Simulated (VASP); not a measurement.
# AgO2 (Pa-3) in VASP: single point with PBE

Aim: the single point of AgO2 with PBE.

Program: VASP 6.6.1. These are calculated values, not measurements. Logs are shortened: lines on timing, memory, paths and dates and some standing lists are left out, and cuts for length are marked.

## Step 1: The cell of the first run

The structure is cubic, space group Pa-3 (No. 205). Conventional cell: a = 5.383 Å, b = 5.383 Å, c = 5.383 Å, α = 90.00°, β = 90.00°, γ = 90.00°. Ag (site symmetry -3) has 12 O at 2.36 to 3.15 Å within 3.2 Å. O (site symmetry 3) has 1 O at 1.39 Å within 1.9 Å.

## Step 2: Single point, PBE

Input file INCAR:

```
SYSTEM = AgO2
ALGO     = Normal         ! electronic algorithm
EDIFF    = 1E-6           ! SCF threshold, eV
ENCUT    = 700            ! plane-wave cutoff, eV
GGA      = PE             ! functional
GGA_COMPAT= .FALSE.      
ISIF     = 2              ! what is computed and relaxed
ISMEAR   = 0              ! smearing method
LASPH    = .TRUE.         ! aspherical terms in the spheres
LCHARG   = .FALSE.        ! write CHGCAR
LREAL    = .FALSE.        ! projectors in reciprocal space
LWAVE    = .FALSE.        ! write WAVECAR
NBANDS   = 74             ! bands
NELM     = 120            ! most SCF steps
PREC     = Accurate       ! precision mode
SIGMA    = 0.2            ! smearing width, eV
```

Input file KPOINTS:

```
k-points
0
G
  4 4 4
  0 0 0
```

Input file POSCAR:

```
AgO2
1.0
    5.3826767122      0.0000000000      0.0000000000
    0.0000000000      5.3826767122      0.0000000000
    0.0000000000      0.0000000000      5.3826767122
Ag O
4 8
Direct
    0.5000000000      0.5000000000      0.0000000000
    0.0000000000      0.5000000000      0.5000000000
    0.0000000000      0.0000000000      0.0000000000
    0.5000000000      0.0000000000      0.5000000000
    0.9252975560      0.0747024440      0.5747024440
    0.0747024440      0.9252975560      0.4252975560
    0.5747024440      0.5747024440      0.5747024440
    0.4252975560      0.4252975560      0.4252975560
    0.5747024440      0.9252975560      0.0747024440
    0.4252975560      0.0747024440      0.9252975560
    0.0747024440      0.5747024440      0.9252975560
    0.9252975560      0.4252975560      0.0747024440
```

Potentials or basis: VASP PAW PBE potentials, release 64 (Ag_sv_GW, O).

Run with:

```bash
> cat potpaw_PBE.64/Ag_sv_GW/POTCAR potpaw_PBE.64/O/POTCAR > POTCAR
> mpirun -np 1 vasp_std > vasp.out
```

OUTCAR:

```text
SYSTEM = AgO2
   EDIFF = 1E-6
   ENCUT = 700
   GGA = PE
   ISIF = 2
   ISMEAR = 0
   LASPH = .TRUE.
   LREAL = .FALSE.
   NELM = 120
   PREC = Accurate

 ion  position               nearest neighbor table
   1  0.500  0.500  0.000-
   2  0.000  0.500  0.500-
   3  0.000  0.000  0.000-
   4  0.500  0.000  0.500-
   5  0.925  0.075  0.575-   6 1.39
   6  0.075  0.925  0.425-   5 1.39
   7  0.575  0.575  0.575-   8 1.39
   8  0.425  0.425  0.425-   7 1.39
   9  0.575  0.925  0.075-  10 1.39
  10  0.425  0.075  0.925-   9 1.39
  11  0.075  0.575  0.925-  12 1.39
  12  0.925  0.425  0.075-  11 1.39

  LATTYP: Found a simple cubic cell.
 ALAT       =     5.3826767122

  Lattice vectors:

 A1 = (   5.3826767122,   0.0000000000,   0.0000000000)
 A2 = (   0.0000000000,   5.3826767122,   0.0000000000)
 A3 = (   0.0000000000,   0.0000000000,   5.3826767122)

Analysis of symmetry for initial positions (statically):
=====================================================================
 Subroutine PRICEL returns:
 Original cell was already a primitive cell.

 Routine SETGRP: Setting up the symmetry group for a
 simple cubic supercell.

 Subroutine GETGRP returns: Found 24 space group operations
 (whereof  6 operations were pure point group operations)
 out of a pool of 48 trial point group operations.

The static configuration has the point symmetry S_6 .
 The point group associated with its full space group is T_h .

Analysis of symmetry for dynamics (positions and initial velocities):
=====================================================================
 Subroutine PRICEL returns:
 Original cell was already a primitive cell.

 Routine SETGRP: Setting up the symmetry group for a
 simple cubic supercell.

 Subroutine GETGRP returns: Found 24 space group operations
 (whereof  6 operations were pure point group operations)
 out of a pool of 48 trial point group operations.

The dynamic configuration has the point symmetry S_6 .
 The point group associated with its full space group is T_h .

 Subroutine INISYM returns: Found 24 space group operations
 (whereof  6 operations are pure point group operations),
 and found     1 'primitive' translations

----------------------------------------------------------------------------------------

                                     Primitive cell

  volume of cell :     155.9534

  direct lattice vectors                    reciprocal lattice vectors
     5.382676712  0.000000000  0.000000000     0.185781174  0.000000000  0.000000000
     0.000000000  5.382676712  0.000000000     0.000000000  0.185781174  0.000000000
     0.000000000  0.000000000  5.382676712     0.000000000  0.000000000  0.185781174

  length of vectors
     5.382676712  5.382676712  5.382676712     0.185781174  0.185781174  0.185781174

  position of ions in fractional coordinates (direct lattice)
     0.500000000  0.500000000  0.000000000
     0.000000000  0.500000000  0.500000000
     0.000000000  0.000000000  0.000000000
     0.500000000  0.000000000  0.500000000
     0.925297556  0.074702444  0.574702444
     0.074702444  0.925297556  0.425297556
     0.574702444  0.574702444  0.574702444
     0.425297556  0.425297556  0.425297556
     0.574702444  0.925297556  0.074702444
     0.425297556  0.074702444  0.925297556
     0.074702444  0.574702444  0.925297556
     0.925297556  0.425297556  0.074702444

  ion indices of the primitive-cell ions
   primitive index   ion index
                 1           1
                 2           2
                 3           3
                 4           4
                 5           5
                 6           6
                 7           7
                 8           8
                 9           9
                10          10
                11          11
                12          12

----------------------------------------------------------------------------------------

 KPOINTS: k-points

Automatic generation of k-mesh.
 Grid dimensions read from file:
 generate k-points for:    4    4    4

 Generating k-lattice:

  Cartesian coordinates                     Fractional coordinates (reciprocal lattice)
     0.046445294  0.000000000  0.000000000     0.250000000  0.000000000  0.000000000
     0.000000000  0.046445294  0.000000000     0.000000000  0.250000000  0.000000000
     0.000000000  0.000000000  0.046445294     0.000000000  0.000000000  0.250000000

  Length of vectors
     0.046445294  0.046445294  0.046445294

  Shift w.r.t. Gamma in fractional coordinates (k-lattice)
     0.000000000  0.000000000  0.000000000

 Subroutine IBZKPT returns following result:
 ===========================================

 Found     11 irreducible k-points:

 Following reciprocal coordinates:
            Coordinates               Weight
  0.000000  0.000000  0.000000      1.000000
  0.250000  0.000000  0.000000      6.000000
  0.500000  0.000000  0.000000      3.000000
  0.250000  0.250000  0.000000     12.000000
  0.500000  0.250000  0.000000      6.000000
 -0.250000  0.500000  0.000000      6.000000
  0.500000  0.500000  0.000000      3.000000
  0.250000  0.250000  0.250000      8.000000
  0.500000  0.250000  0.250000     12.000000
  0.500000  0.500000  0.250000      6.000000
  0.500000  0.500000  0.500000      1.000000
   k-points           NKPTS =     11   k-points in BZ     NKDIM =     11   number of bands    NBANDS=     74
   number of dos      NEDOS =    301   number of ions     NIONS =     12
   total plane-waves  NPLWV = 110592
   dimension x,y,z NGX =    48 NGY =   48 NGZ =   48
   dimension x,y,z NGXF=    96 NGYF=   96 NGZF=   96
   ions per type =               4   8
   NGX,Y,Z   is equivalent  to a cutoff of  14.82, 14.82, 14.82 a.u.
   NGXF,Y,Z  is equivalent  to a cutoff of  29.65, 29.65, 29.65 a.u.
 SYSTEM =  AgO2
   PREC   = accura    normal or accurate (medium, high low for compatibility)
   ISTART =      0    job   : 0-new  1-cont  2-samecut
   ICHARG =      2    charge: 1-file 2-atom 10-const
   ISPIN  =      1    spin polarized calculation?
   LNONCOLLINEAR =      F non collinear calculations
   LSORBIT =      F    spin-orbit coupling
   LASPH  =      T    aspherical Exc in radial PAW
   ENCUT  =  700.0 eV  51.45 Ry    7.17 a.u.  11.61 11.61 11.61*2*pi/ulx,y,z
   NELM   =    120;   NELMIN=  2; NELMDL= -5     # of ELM steps
   EDIFF  = 0.1E-05   stopping-criterion for ELM
   LREAL  =      F    real-space projection
   EDIFFG = 0.1E-04   stopping-criterion for IOM
   NSW    =      0    number of steps for IOM
   IBRION =     -1    ionic relax: 0-MD 1-quasi-New 2-CG
   NFREE  =      0    steps in history (QN), initial steepest desc. (CG)
   ISIF   =      2    stress and relaxation
   ISYM   =      2    0-nonsym 1-usesym 2-fastsym
   POTIM  = 0.5000    time-step for ionic-motion
   TEBEG  =    0.0;   TEEND  =   0.0 temperature during run
   PSTRESS=    0.0 pullay stress
   NELECT =     124.0000    total number of electrons
   NUPDOWN=      -1.0000    fix difference up-down
   EMIN   =  10.00;   EMAX   =-10.00  energy-range for DOS
   EFERMI =   0.00;   METHOD = LEGACY
   ISMEAR =     0;   SIGMA  =   0.20  broadening in eV -4-tet -1-fermi 0-gaus
   EFERMI_NEDOS =   21; number of points for ismear=-14 and -15
   IALGO  =     38    algorithm
   IMIX   =      4    mixing-type and parameters
     AMIX     =   0.40;   BMIX     =  1.00
     AMIX_MAG =   1.60;   BMIX_MAG =  1.00
  volume/ion in A,a.u.               =      13.00        87.70
  Fermi-wavevector in a.u.,A,eV,Ry     =   1.516644  2.866042 31.296260  2.300210
  Thomas-Fermi vector in A             =   2.626006
   LORBIT       =      0    0 simple, 1 ext, 2 COOP (PROOUT), +10 PAW based schemes
   GGA     = PE    functional components
   LHFCALC =     F    Hartree Fock is set to
   AEXX    =    0.0000 exact exchange contribution
   IVDW    =     0    specifies the selected vdW correction
   LEPSILON=     F    determine dielectric tensor
   LRPA    =     F    only Hartree local field effects (RPA)
 non-spin polarized calculation
 Gauss-broadening in eV      SIGMA  =   0.20
  energy-cutoff  :      700.00
  volume of cell :      155.95
 maximum number of plane-waves:      6704
 NGX is ok and might be reduce to    48

 number of electron     123.9999987 magnetization

 Free energy of the ion-electron system (eV)
  ---------------------------------------------------
  ext. energy  EPLUGINS =         0.00000000
  ---------------------------------------------------
  free energy    TOTEN  =       -42.06108761 eV

  energy without entropy =      -41.90809289  energy(sigma->0) =      -41.98459025

 E-fermi :   3.6888     XC(G=0): -10.7219

 val. band max:        3.6635152123   @ k =   0.2500   0.2500   0.0000
 cond. band min:       3.6989682694   @ k =   0.2500   0.2500   0.2500
 fundamental gap:      0.0354530571
 Fermi energy:         3.6888015766

 k-point     1 :       0.0000    0.0000    0.0000
  band No.  band energies     occupation
      1     -87.2151      2.00000
      2     -87.2149      2.00000
      3     -87.2149      2.00000
      4     -87.2149      2.00000
      5     -50.7208      2.00000
      6     -50.7208      2.00000
[... 66 lines left out ...]
     73      12.3345      0.00000
     74      12.3345      0.00000

 k-point     2 :       0.2500    0.0000    0.0000
  band No.  band energies     occupation
      1     -87.2151      2.00000
      2     -87.2149      2.00000
      3     -87.2149      2.00000
      4     -87.2149      2.00000
      5     -50.7206      2.00000
      6     -50.7205      2.00000
[... 66 lines left out ...]
     73      12.2784      0.00000
     74      12.3690      0.00000

 k-point     3 :       0.5000    0.0000    0.0000
  band No.  band energies     occupation
      1     -87.2150      2.00000
      2     -87.2150      2.00000
      3     -87.2149      2.00000
      4     -87.2149      2.00000
      5     -50.7201      2.00000
      6     -50.7201      2.00000
[... 605 lines left out ...]
     73      10.9002      0.00000
     74      10.9002      0.00000

 k-point    11 :       0.5000    0.5000    0.5000
  band No.  band energies     occupation
      1     -87.2150      2.00000
      2     -87.2150      2.00000
      3     -87.2150      2.00000
      4     -87.2150      2.00000
      5     -50.7210      2.00000
      6     -50.7210      2.00000
[... 66 lines left out ...]
     73      10.2801      0.00000
     74      10.2801      0.00000

------------------------ aborting loop because EDIFF is reached ----------------------------------------

  FORCE on cell =-STRESS in cart. coord.  units (eV):
  Direction    XX          YY          ZZ          XY          YZ          ZX
  --------------------------------------------------------------------------------------
  -------------------------------------------------------------------------------------
  Total        0.2520925      0.2520925      0.2520925      0.0000000      0.0000000      0.0000000
  in kB        2.5898559      2.5898559      2.5898559      0.0000000      0.0000000      0.0000000
  external PRESSURE =       2.5898559 kB  Pullay stress =       0.0000000 kB

 VOLUME and BASIS-vectors are now :
 -----------------------------------------------------------------------------
  energy-cutoff  :      700.00
  volume of cell :      155.95
      direct lattice vectors                 reciprocal lattice vectors
     5.382676712  0.000000000  0.000000000     0.185781174  0.000000000  0.000000000
     0.000000000  5.382676712  0.000000000     0.000000000  0.185781174  0.000000000
     0.000000000  0.000000000  5.382676712     0.000000000  0.000000000  0.185781174

 POSITION                                       TOTAL-FORCE (eV/Angst)
 -----------------------------------------------------------------------------------
      2.69134      2.69134      0.00000         0.000000      0.000000      0.000000
      0.00000      2.69134      2.69134         0.000000      0.000000      0.000000
      0.00000      0.00000      0.00000         0.000000      0.000000      0.000000
      2.69134      0.00000      2.69134         0.000000      0.000000      0.000000
      4.98058      0.40210      3.09344        -0.152063      0.152063      0.152063
      0.40210      4.98058      2.28924         0.152063     -0.152063     -0.152063
      3.09344      3.09344      3.09344         0.152063      0.152063      0.152063
      2.28924      2.28924      2.28924        -0.152063     -0.152063     -0.152063
      3.09344      4.98058      0.40210         0.152063     -0.152063      0.152063
      2.28924      0.40210      4.98058        -0.152063      0.152063     -0.152063
      0.40210      3.09344      4.98058         0.152063      0.152063     -0.152063
      4.98058      2.28924      0.40210        -0.152063     -0.152063      0.152063
 -----------------------------------------------------------------------------------
    total drift:                               -0.000000      0.000000     -0.000000

  FREE ENERGIE OF THE ION-ELECTRON SYSTEM (eV)
  ---------------------------------------------------
  free  energy   TOTEN  =       -42.0610876073 eV

  energy  without entropy=      -41.9080928865  energy(sigma->0) =      -41.98459025
```

It took 3 min on 1 thread of Intel Xeon Platinum 8488C (Sapphire Rapids), shared host; peak memory 0.41 GiB.

What came out:

```yaml
Free_energy: -42.0611 eV
Pressure: 0.3 GPa
Largest_force: 0.263 eV/Å
Band_gap_on_the_k_mesh: zero (bands 62 and 63 overlap by 2.13 eV)
```

Forces in eV/Å, atoms in the order of the input:
```
Ag   0.000  0.000  0.000
Ag   0.000  0.000  0.000
Ag   0.000  0.000  0.000
Ag   0.000  0.000  0.000
O   -0.152  0.152  0.152
O    0.152 -0.152 -0.152
O    0.152  0.152  0.152
O   -0.152 -0.152 -0.152
O    0.152 -0.152  0.152
O   -0.152  0.152 -0.152
O    0.152  0.152 -0.152
O   -0.152 -0.152  0.152
```

The gap in the log of VASP goes by the Fermi energy; the results here count the filled bands.